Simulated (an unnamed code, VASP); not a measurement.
## Mo: VASP beside the unnamed code

```
Mo
1.0
     2.73737    0.00000    0.00000
    -0.91246    2.58081    0.00000
     0.00000    0.00000   24.94020
Mo
5
Direct
  0.00000 0.00000 0.32452
  0.50000 0.50000 0.40987
  0.00000 0.00000 0.50000
  0.50000 0.50000 0.59013
  0.00000 0.00000 0.67548
```

Alike in both runs: task single point; functional PBE; k mesh 13 × 13 × 1; occupations fermi-dirac, width 0.1 eV; no spin polarisation.

|  | VASP | unnamed code |
| --- | --- | --- |
| version | VASP 6.6.1 | unnamed code |
| potentials or method | VASP PAW PBE potentials, release 64 (Mo_sv) | PAW with the unnamed code's default frozen-core files, scalar-relativistic |
| plane-wave cutoff (eV) | 520 | 420 |
| valence electrons in the cell | 70 | 70 |

|  | VASP | unnamed code | unnamed code less VASP |
| --- | --- | --- | --- |
| rms of the force components (eV/Å) | 0.011 | 0.001 | -0.0106 |

Atom by atom the forces differ by 0.011 eV/Å (rms over components). The functional is the same, so the differences come from potentials, cutoffs and numerics.

Cost of the runs:

|  | VASP | unnamed code |
| --- | --- | --- |
| wall time | not given | 64 s |
| run on | 1 core | 2 threads |
| processor | Intel Xeon Platinum 8124M (Skylake/Cascade Lake) | Intel Xeon Platinum 8488C (Sapphire Rapids) |
| launch command | `mpirun -np 1 vasp_std > vasp.out` | `dft run input.yaml --threads 2 --pin off --max-ram 4096MiB --backend cpu --events-out ev --progress --plain --runs-dir out` |

Each run was timed once on a shared host, so it is rough. A run may also have computed things that aren't shown. The unnamed code was a development build.
